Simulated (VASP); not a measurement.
# Li16H5F11: relaxation of volume and atoms at fixed shape with PBEsol

The system is Li16H5F11.

```
F H Li
1.0
     7.99806    0.00000    0.00000
     0.00000    7.99806    0.00000
     0.00000    0.00000    7.99806
F H Li
22 10 32
Direct
  0.25215 0.00172 0.99745
  0.25380 0.49547 0.00320
  0.24875 0.50373 0.50306
  0.75087 0.99470 0.99930
  0.75288 0.99675 0.49664
  0.99864 0.25020 0.00095
  0.99588 0.24810 0.50295
  0.00189 0.74643 0.49772
  0.49839 0.24963 0.49859
  0.49718 0.74609 0.50411
  0.99989 0.00152 0.24822
  0.99973 0.00104 0.75202
  0.99795 0.50219 0.75635
  0.50199 0.00251 0.75178
  0.50202 0.49930 0.74723
  0.24867 0.25140 0.25180
  0.25063 0.24594 0.74615
  0.25277 0.75060 0.74986
  0.75029 0.25022 0.24935
  0.75126 0.24867 0.75169
  0.74955 0.74820 0.25296
  0.75123 0.74399 0.75166
  0.25012 0.99727 0.50240
  0.75595 0.50300 0.99762
  0.75158 0.49955 0.50147
  0.99938 0.74574 0.99945
  0.49452 0.25283 0.00061
  0.50008 0.75411 0.00428
  0.99661 0.49538 0.25088
  0.49507 0.00248 0.24678
  0.50302 0.49988 0.24840
  0.24879 0.75082 0.25159
  0.00457 0.00058 0.00325
  0.00118 0.00280 0.50051
  0.99788 0.49724 0.99565
  0.00244 0.50004 0.50026
  0.49910 0.99462 0.99984
  0.49999 0.00503 0.50098
  0.49433 0.49892 0.99972
  0.50074 0.50200 0.50313
  0.24646 0.25044 0.99840
  0.24867 0.24888 0.50300
  0.24298 0.75049 0.00009
  0.24911 0.75080 0.50085
  0.75179 0.25239 0.00487
  0.74987 0.25154 0.49727
  0.74866 0.74816 0.99420
  0.75055 0.74926 0.50369
  0.25057 0.00181 0.25115
  0.24683 0.99644 0.75021
  0.25163 0.50024 0.25038
  0.25007 0.50066 0.74962
  0.74793 0.00215 0.24211
  0.75166 0.00237 0.74874
  0.74870 0.49750 0.25216
  0.74754 0.50235 0.74648
  0.00021 0.25357 0.24963
  0.00094 0.24811 0.74888
  0.99857 0.75306 0.24844
  0.00129 0.74743 0.75302
  0.49999 0.25446 0.24748
  0.49836 0.24916 0.74733
  0.49885 0.74299 0.24561
  0.50071 0.74907 0.75474
```

* Program: VASP 6.6.1
* Task: relaxation of volume and atoms at fixed shape
* Functional: PBEsol
* Potentials or basis: VASP PAW PBE potentials, release 64 (F, H, Li_sv)
* Cutoff: 880 eV
* k mesh: 1 × 1 × 1, shifted
* Occupations: fermi-dirac, width 0.05 eV
* Spin: no spin polarisation
* Dipole correction: no
* Further INCAR settings: LREAL = Auto; ALGO = Normal; EDIFF = 1e-07; ISYM = -1; IBRION = 2; EDIFFG = -0.03; NSW = 100; ISIF = 8

```
Relaxed volume                        : 8.07 Å³/atom
Relaxed cell                          : a = 8.024 Å, b = 8.024 Å, c = 8.024 Å, α = 90.00°, β = 90.00°, γ = 90.00°
Space group after relaxing (to 0.1 Å) : P1 (No. 1)
Energy gained by relaxing             : 3.4 meV/atom
Ionic steps                           : 11
Pressure after relaxing               : 0.0 GPa
Largest force after relaxing          : 0.029 eV/Å
Band gap on the k mesh                : 5.96 eV
```

Forces in eV/Å, atoms in the order of the input:
```
F   -0.006 -0.009  0.000
F    0.011  0.005 -0.007
F   -0.012 -0.015 -0.004
F   -0.001  0.002  0.003
F   -0.007 -0.002  0.017
F   -0.004  0.003  0.009
F    0.006  0.009 -0.003
F   -0.001 -0.002  0.000
F   -0.002 -0.006 -0.007
F    0.004 -0.001  0.004
F    0.011  0.005 -0.001
F    0.004  0.000  0.002
F   -0.006 -0.001  0.005
F    0.003 -0.001  0.001
F    0.007 -0.007  0.000
F   -0.003 -0.007  0.005
F   -0.006  0.005 -0.006
F   -0.005  0.002  0.009
F    0.003  0.004  0.012
F   -0.009  0.003 -0.006
F   -0.005 -0.007  0.007
F   -0.004 -0.001  0.005
H   -0.004  0.001 -0.006
H   -0.003 -0.001  0.008
H   -0.004 -0.005 -0.008
H    0.004  0.003 -0.008
H    0.008 -0.002  0.007
H    0.001  0.004  0.001
H   -0.002 -0.004  0.000
H    0.000  0.000  0.006
H    0.006 -0.007  0.000
H    0.002  0.003 -0.002
Li  -0.003  0.004 -0.001
Li   0.001 -0.008  0.001
Li   0.001  0.002 -0.009
Li   0.006  0.002  0.017
Li   0.003 -0.010 -0.009
Li   0.002 -0.008  0.003
Li   0.021 -0.013  0.006
Li   0.008  0.008 -0.006
Li   0.001  0.010 -0.015
Li   0.004  0.009  0.005
Li  -0.026 -0.008  0.010
Li   0.007  0.001  0.003
Li   0.009 -0.007  0.005
Li   0.002  0.000 -0.007
Li   0.003  0.006 -0.005
Li  -0.009  0.004  0.008
Li   0.006  0.000  0.002
Li  -0.003  0.005 -0.019
Li   0.000  0.003 -0.017
Li  -0.005 -0.006  0.003
Li  -0.010 -0.007 -0.004
Li   0.014  0.001  0.016
Li   0.007  0.010  0.000
Li   0.006 -0.008  0.001
Li   0.007  0.009  0.011
Li   0.007  0.010 -0.002
Li   0.000  0.000 -0.008
Li  -0.008  0.000 -0.008
Li  -0.023  0.004 -0.012
Li  -0.013  0.006 -0.001
Li  -0.003 -0.003 -0.006
Li  -0.004  0.011 -0.010
```

Stress tensor (GPa, compression positive):
```
 0.02 -0.06 -0.01
-0.06  0.01  0.00
-0.01  0.00 -0.03
```

Step by step:
| step | energy change (eV) | largest force (eV/Å) | pressure (GPa) | volume (Å³) |
| --- | --- | --- | --- | --- |
| 1 | 0.0000 | 0.3682 | 0.58 | 511.63 |
| 2 | -0.0940 | 0.2425 | 0.28 | 513.76 |
| 3 | -0.1728 | 0.1483 | -0.41 | 519.25 |
| 4 | -0.1759 | 0.1326 | -0.30 | 518.33 |
| 5 | -0.2001 | 0.0945 | -0.14 | 517.28 |
| 6 | -0.2110 | 0.0700 | 0.07 | 515.80 |
| 7 | -0.2112 | 0.0699 | 0.05 | 515.97 |
| 8 | -0.2165 | 0.0454 | 0.05 | 516.10 |
| 9 | -0.2177 | 0.0545 | 0.04 | 516.21 |
| 10 | -0.2196 | 0.0306 | 0.01 | 516.54 |
| 11 | -0.2197 | 0.0292 | 0.00 | 516.58 |

Final structure:
```xyz
64
Lattice="8.0238 0.0000 0.0000 0.0000 8.0238 0.0000 0.0000 0.0000 8.0238" Properties=species:S:1:pos:R:3 pbc="T T T"
F     2.0009    0.0020    8.0217
F     1.9983    4.0025    8.0211
F     2.0059    4.0125    4.0154
F     6.0169    8.0171    8.0214
F     6.0129    8.0227    4.0094
F     8.0199    2.0008    8.0227
F     8.0217    1.9993    4.0127
F     8.0214    6.0163    4.0173
F     4.0103    2.0066    4.0121
F     4.0122    6.0139    4.0180
F     8.0178    8.0220    2.0066
F     8.0210    8.0173    6.0181
F     8.0204    4.0074    6.0155
F     4.0099    8.0195    6.0222
F     4.0074    4.0095    6.0181
F     1.9986    2.0112    2.0074
F     2.0079    1.9989    6.0183
F     2.0059    6.0149    6.0228
F     6.0158    1.9965    2.0046
F     6.0147    2.0044    6.0203
F     6.0155    6.0260    2.0125
F     6.0164    6.0118    6.0179
H     2.0115    8.0135    3.9992
H     6.0077    4.0150    0.0103
H     6.0166    4.0092    3.9983
H     8.0210    5.9998    0.0193
H     4.0134    2.0096    0.0143
H     4.0089    6.0064    0.0218
H     8.0137    4.0227    2.0033
H     3.9956    8.0169    1.9968
H     4.0126    4.0203    1.9925
H     2.0104    6.0135    2.0033
Li    8.0237    0.0004    0.0012
Li    8.0200    8.0226    4.0110
Li    0.0043    4.0085    8.0230
Li    0.0035    4.0115    4.0131
Li    4.0101    8.0230    8.0233
Li    4.0132    8.0215    4.0142
Li    4.0032    4.0135    8.0220
Li    4.0033    4.0115    4.0176
Li    2.0027    2.0048    0.0044
Li    2.0056    2.0073    4.0096
Li    2.0090    6.0156    0.0002
Li    2.0066    6.0126    4.0127
Li    6.0184    2.0026    0.0034
Li    6.0166    2.0027    4.0096
Li    6.0159    6.0187    0.0060
Li    6.0172    6.0188    4.0092
Li    1.9997    0.0017    1.9952
Li    2.0061    8.0216    6.0264
Li    2.0062    4.0087    2.0032
Li    2.0058    4.0115    6.0200
Li    6.0200    8.0232    2.0036
Li    6.0152    8.0215    6.0183
Li    6.0149    4.0120    2.0031
Li    6.0159    4.0129    6.0220
Li    8.0201    2.0015    2.0053
Li    8.0224    2.0044    6.0181
Li    8.0085    6.0200    2.0213
Li    8.0230    6.0156    6.0154
Li    4.0151    2.0055    2.0116
Li    4.0133    2.0054    6.0143
Li    4.0179    6.0162    2.0141
Li    4.0129    6.0144    6.0157
```

Levels at points of the mesh, in eV from the valence-band top:
```csv
k point,band 128,band 129,band 130,band 131,band 132,band 133
"(0.25, 0.25, 0.25)",-0.33,-0.06,0.00,5.96,6.15,6.30
```

It took 29 min on 1 thread of AMD EPYC 9R45 96-Core Processor (Zen 5), on a shared host, peak memory 1.1 GiB.

Caveat: the PAW data sets were made with another functional, which shifts forces and pressure a little; a shifted mesh leaves out Γ, where band edges can lie. A k mesh can miss the band edges.
